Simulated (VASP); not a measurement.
Runs of VASP 6.6.1 on Zr. The structure is that of space group P6_3/mmc (No. 194), or close to it. The cells are those of the table. 

```tsv
task	cell	cutoff (eV)	smearing	gap on the mesh (eV)	pressure (GPa)	relaxed volume (Å³/atom)
single point	a = 3.154, b = 3.154, c = 5.062 Å, angles 90.0, 90.0, 120.0°, 2 atoms	520	gaussian 0.1 eV	none	0.0	-
relaxation of cell and atoms	relaxed from a = 3.154, b = 3.154, c = 5.062 Å, angles 90.0, 90.0, 120.0°, 2 atoms	600	fermi-dirac 0.15 eV	none	0.0	21.84
relaxation of cell and atoms	relaxed from a = 3.239, b = 3.239, c = 5.172 Å, angles 90.0, 90.0, 120.0°, 2 atoms	600	gaussian 0.1 eV	none	0.0	(a)
single point	a = 3.142, b = 3.142, c = 5.106 Å, angles 90.0, 90.0, 120.0°, 2 atoms	520	fermi-dirac 0.15 eV	none	0.0	-
```

Alike in all rows: level LDA; potentials or basis VASP PAW LDA potentials, release 64 (Zr_sv); no spin polarisation; k mesh 12 × 12 × 8.

**Question.** Fill in the values left out.

**Answer.** (a) 21.81.

A k mesh can miss the band edges, and the runs leave out spin-orbit coupling on Zr.

A gap of «none» marks levels without a gap at the run's occupations.

Wall time of the runs with 2 atoms in the input: LDA single point (2 runs), 23 to 47 s each; LDA cell relaxation (2 runs), 2.8 to 4.8 min each. They ran on one MPI rank of Intel Xeon 6975P-C (Granite Rapids). Launch command: `mpirun -np 1 vasp_std > vasp.out`. This isn't a like-for-like benchmark. The hosts were shared with other jobs, which can slow a run.
